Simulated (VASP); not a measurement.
H3ClO, 5 atoms in the cell. It takes space group R3m (No. 160, trigonal). Conventional cell: a = 4.543 Å, b = 4.543 Å, c = 10.450 Å, α = 90.00°, β = 90.00°, γ = 120.00°. H (site symmetry m) has 1 O at 0.98 Å within 1.3 Å. Within 2.4 Å of Cl (site symmetry 3m) lie 3 H at 1.83 Å. O (site symmetry 3m) has 3 H at 0.98 Å within 1.3 Å.  This cell differs from its parent crystal: strain -0.050 along x and y, +0.000 along z.

```yaml
Program: VASP 6.6.1
Task: single point
Functional: PBEsol
Potentials_or_basis: VASP PAW PBE potentials, release 64 (H, Cl, O)
Cutoff: 600 eV
k_mesh: 6 × 6 × 6
Occupations: gaussian, width 0.05 eV
Spin: no spin polarisation
Dipole_correction: no
Further_INCAR_settings: ALGO = Normal; EDIFF = 1e-06; NBANDS = 16
```

Potentials or basis: VASP PAW PBE potentials, release 64 (H, Cl, O).

Launch:

```bash
$ cat potpaw_PBE.64/H/POTCAR potpaw_PBE.64/Cl/POTCAR potpaw_PBE.64/O/POTCAR > POTCAR
$ mpirun -np 1 vasp_std > vasp.out
```

Hardware: 1 thread of Intel(R) Xeon(R) Processor (Emerald Rapids) (shared host).

Problem. Estimate the wall time of this run.

Solution. It took 28 s on 1 thread of Intel(R) Xeon(R) Processor (Emerald Rapids), with other jobs on the host, peak memory 0.21 GiB. Counts: scf iterations 14, k points 32.
